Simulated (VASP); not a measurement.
GaSiTe3: single point with PBEsol

The system is GaSiTe3.

```
CELL_PARAMETERS angstrom
3.56476 6.17435 0.00000
-3.56476 6.17435 0.00000
0.00000 0.00000 6.76660
ATOMIC_POSITIONS crystal
Ga 0.33333 0.33333 0.30739
Si 0.00000 0.00000 0.30805
Te 0.92898 0.69582 0.30825
Te 0.37520 0.92898 0.30825
Te 0.69582 0.37520 0.30825
```

- Program: VASP 6.6.1
- Task: single point
- Functional: PBEsol
- Potentials or basis: VASP PAW PBE potentials, release 64 (Ga_d, Si, Te)
- Cutoff: 500 eV
- k mesh: 5 × 5 × 5
- Occupations: fermi-dirac, width 0.1 eV
- Spin: no spin polarisation

The pressure is 0.1 GPa, the largest force is 0.042 eV/Å and the band gap on the k mesh is zero (an odd number of electrons rules out a gap without spin polarisation).

Forces on the atoms (eV/Å):
```
Ga   0.000  0.000  0.001
Si   0.000  0.000  0.001
Te   0.007 -0.041 -0.001
Te   0.032  0.027 -0.001
Te  -0.039  0.015 -0.001
```

Stress tensor (GPa, compression positive):
```
 0.10  0.00  0.00
 0.00  0.10  0.00
 0.00  0.00 -0.02
```

Levels at points of the mesh, in eV from the Fermi level:
| k point | band 16 | band 17 | band 18 | band 19 | band 20 | band 21 |
| --- | --- | --- | --- | --- | --- | --- |
| (0.00, 0.00, 0.00) | -1.42 | -1.42 | -0.41 | 0.25 | 1.91 | 2.49 |

Wall time 5 min on 1 thread of Intel Xeon 8481C (shared host), peak memory 0.48 GiB.

Caveat: the PAW data sets were made with another functional, which shifts forces and pressure a little; spin-orbit coupling is left out, which moves the levels of the heavy elements; an odd number of electrons without spin polarisation forces a metal; a magnetic or distorted state may lie lower.
